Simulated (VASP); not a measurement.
# Fe (Im-3m) in VASP: single point with LDA

Aim: the single point of Fe with LDA.

Everything below comes from runs of VASP 6.6.1. Logs are shortened: lines on timing, memory, paths and dates and some standing lists are left out, and cuts for length are marked.

## (1) The cell of the first run

It takes space group Im-3m (No. 229, cubic). Conventional cell: a = 2.751 Å, b = 2.751 Å, c = 2.751 Å, α = 90.00°, β = 90.00°, γ = 90.00°. Within 3.1 Å of Fe (site symmetry m-3m) lie 14 Fe at 2.38 to 2.75 Å.

## (2) Single point, LDA, collinear spin, ferromagnetic start

The input, INCAR:

```
SYSTEM = Fe
ALGO = Normal
EDIFF = 1E-6
ENCUT = 600
GGA = CA
GGA_COMPAT = .False.
ISIF = 2
ISMEAR = -1
ISPIN = 2
LASPH = .True.
LCHARG = .True.
LELF = .True.
LMAXMIX = 4
LORBIT = 11
LREAL = .False.
LVHAR = .True.
LWAVE = .False.
MAGMOM = 2.19
NBANDS = 14
NELM = 200
PREC = Accurate
SIGMA = 0.05
```

The input, KPOINTS:

```
k-points
0
Gamma
  22 22 22
  0 0 0
```

The input, POSCAR:

```
Fe
1.0
   -1.3753074488      1.3753074488      1.3753074488
    1.3753074488     -1.3753074488      1.3753074488
    1.3753074488      1.3753074488     -1.3753074488
Fe
1
Direct
    0.0000000000      0.0000000000      0.0000000000
```

Potentials or basis: VASP PAW LDA potentials, release 64 (Fe).

The run is started by

```console
cat potpaw_LDA.64/Fe/POTCAR > POTCAR
mpirun -np 1 vasp_std > vasp.out
```

OUTCAR:

```text
SYSTEM = Fe
   EDIFF = 1E-6
   ENCUT = 600
   GGA = CA
   ISIF = 2
   ISMEAR = -1
   ISPIN = 2
   LASPH = .True.
   LORBIT = 11
   LREAL = .False.
   NELM = 200
   PREC = Accurate

 ion  position               nearest neighbor table
   1  0.000  0.000  0.000-

  LATTYP: Found a body centered cubic cell.
 ALAT       =     2.7506148976

  Lattice vectors:

 A1 = (  -1.3753074488,   1.3753074488,   1.3753074488)
 A2 = (   1.3753074488,  -1.3753074488,   1.3753074488)
 A3 = (   1.3753074488,   1.3753074488,  -1.3753074488)

Analysis of symmetry for initial positions (statically):
=====================================================================
 Subroutine PRICEL returns:
 Original cell was already a primitive cell.

 Routine SETGRP: Setting up the symmetry group for a
 body centered cubic supercell.

 Subroutine GETGRP returns: Found 48 space group operations
 (whereof 48 operations were pure point group operations)
 out of a pool of 48 trial point group operations.

The static configuration has the point symmetry O_h .

Analysis of symmetry for dynamics (positions and initial velocities):
=====================================================================
 Subroutine PRICEL returns:
 Original cell was already a primitive cell.

 Routine SETGRP: Setting up the symmetry group for a
 body centered cubic supercell.

 Subroutine GETGRP returns: Found 48 space group operations
 (whereof 48 operations were pure point group operations)
 out of a pool of 48 trial point group operations.

The dynamic configuration has the point symmetry O_h .

Analysis of structural, dynamic, and magnetic symmetry:
=====================================================================
 Subroutine PRICEL returns:
 Original cell was already a primitive cell.

 Routine SETGRP: Setting up the symmetry group for a
 body centered cubic supercell.

 Subroutine GETGRP returns: Found 48 space group operations
 (whereof 48 operations were pure point group operations)
 out of a pool of 48 trial point group operations.

The overall configuration has the point symmetry O_h .

 Subroutine INISYM returns: Found 48 space group operations
 (whereof 48 operations are pure point group operations),
 and found     1 'primitive' translations

----------------------------------------------------------------------------------------

                                     Primitive cell

  volume of cell :      10.4054

[... 120 lines left out ...]
 maximum number of plane-waves:       370
   NGX =  9   NGY =  9   NGZ =  9

 number of electron       7.9999995 magnetization       1.9515374

 Free energy of the ion-electron system (eV)
  ---------------------------------------------------
  ext. energy  EPLUGINS =         0.00000000
  ---------------------------------------------------
  free energy    TOTEN  =        -9.22696841 eV

  energy without entropy =       -9.21775071  energy(sigma->0) =       -9.22235956

 E-fermi :   6.7051     XC(G=0): -13.9198

 val. band max:        6.7046014221   @ k =  -0.3636   0.4091   0.0909
 cond. band min:       6.7058515332   @ k =  -0.3182   0.3182   0.1818
 fundamental gap:      0.0012501111
 Fermi energy:         6.7050922465

 spin component 1

 k-point     1 :       0.0000    0.0000    0.0000
  band No.  band energies     occupation
      1      -2.3889      1.00000
      2       4.2089      1.00000
      3       4.2089      1.00000
      4       4.2089      1.00000
      5       5.7554      1.00000
      6       5.7554      1.00000
      7      32.3793      0.00000
      8      32.3793      0.00000
      9      32.3793      0.00000
     10      38.1188      0.00000
     11      38.1188      0.00000
     12      40.7983      0.00000
     13      40.7983      0.00000
     14      40.7983      0.00000
[... 379 lines left out ...]
      3       3.9447      1.00000
      4       5.2191      1.00000
      5       5.4340      1.00000
      6       5.8569      1.00000
      7      26.5913      0.00000
      8      28.3609      0.00000
      9      32.7146      0.00000
     10      33.1505      0.00000
     11      37.0833      0.00000
     12      38.7013      0.00000
     13      42.7148      0.00000
     14      42.7629      0.00000

 [... further k-points ...]

 spin component 2

 k-point     1 :       0.0000    0.0000    0.0000
  band No.  band energies     occupation
      1      -2.0164      1.00000
      2       5.7920      1.00000
      3       5.7920      1.00000
      4       5.7920      1.00000
      5       7.8525      0.00000
      6       7.8526      0.00000
      7      32.5517      0.00000
      8      32.5517      0.00000
      9      32.5517      0.00000
     10      38.5938      0.00000
     11      38.5938      0.00000
     12      41.5768      0.00000
     13      41.5768      0.00000
     14      41.5768      0.00000
[... 379 lines left out ...]
      3       5.4780      1.00000
      4       6.8563      0.04631
      5       7.4431      0.00000
      6       7.9621      0.00000
      7      27.2059      0.00000
      8      28.8876      0.00000
      9      33.1078      0.00000
     10      33.7854      0.00000
     11      37.5620      0.00000
     12      39.3409      0.00000
     13      43.1839      0.00000
     14      43.4039      0.00000

 [... further k-points ...]

------------------------ aborting loop because EDIFF is reached ----------------------------------------

  FORCE on cell =-STRESS in cart. coord.  units (eV):
  Direction    XX          YY          ZZ          XY          YZ          ZX
  --------------------------------------------------------------------------------------
  -------------------------------------------------------------------------------------
  Total       -0.0747067     -0.0747067     -0.0747067      0.0000000      0.0000000     -0.0000000
  in kB      -11.5029843    -11.5029843    -11.5029843      0.0000000      0.0000000     -0.0000000
  external PRESSURE =     -11.5029843 kB  Pullay stress =       0.0000000 kB

 VOLUME and BASIS-vectors are now :
 -----------------------------------------------------------------------------
  energy-cutoff  :      600.00
  volume of cell :       10.41
      direct lattice vectors                 reciprocal lattice vectors
    -1.375307449  1.375307449  1.375307449     0.000000000  0.363555073  0.363555073
     1.375307449 -1.375307449  1.375307449     0.363555073  0.000000000  0.363555073
     1.375307449  1.375307449 -1.375307449     0.363555073  0.363555073  0.000000000

 POSITION                                       TOTAL-FORCE (eV/Angst)
 -----------------------------------------------------------------------------------
      0.00000      0.00000      0.00000         0.000000     -0.000000     -0.000000
 -----------------------------------------------------------------------------------
    total drift:                                0.000000     -0.000000      0.000000

  FREE ENERGIE OF THE ION-ELECTRON SYSTEM (eV)
  ---------------------------------------------------
  free  energy   TOTEN  =        -9.2269684141 eV

  energy  without entropy=       -9.2177507070  energy(sigma->0) =       -9.22235956

 total charge

# of ion       s       p       d       tot
------------------------------------------
    1        0.527   0.616   6.333   7.476

 magnetization (x)

# of ion       s       p       d       tot
------------------------------------------
    1       -0.009  -0.034   1.962   1.919
```

stdout:

```text
POSCAR found type information on POSCAR Fe
 POSCAR found :  1 types and       1 ions
 scaLAPACK will be used
 LDA part: xc-table for (Slater(with rela. corr.)+CA(PZ))
 , standard interpolation
 POSCAR, INCAR and KPOINTS ok, starting setup
 FFT: planning ... GRIDC
 FFT: planning ... GRID_SOFT
 FFT: planning ... GRID
 WAVECAR not read
 entering main loop
```

Run time: 95 s. Hardware: 1 thread of Intel Xeon 8481C, shared host; peak memory 0.2 GiB.

Results:

| Item | Value |
| --- | --- |
| Free energy | -9.2270 eV |
| Pressure | -1.2 GPa |
| Net moment | 1.95 μB per cell |
| Site moments | Fe +1.92 μB |
| Valence electrons inside the program's atomic spheres | Fe 7.48 |
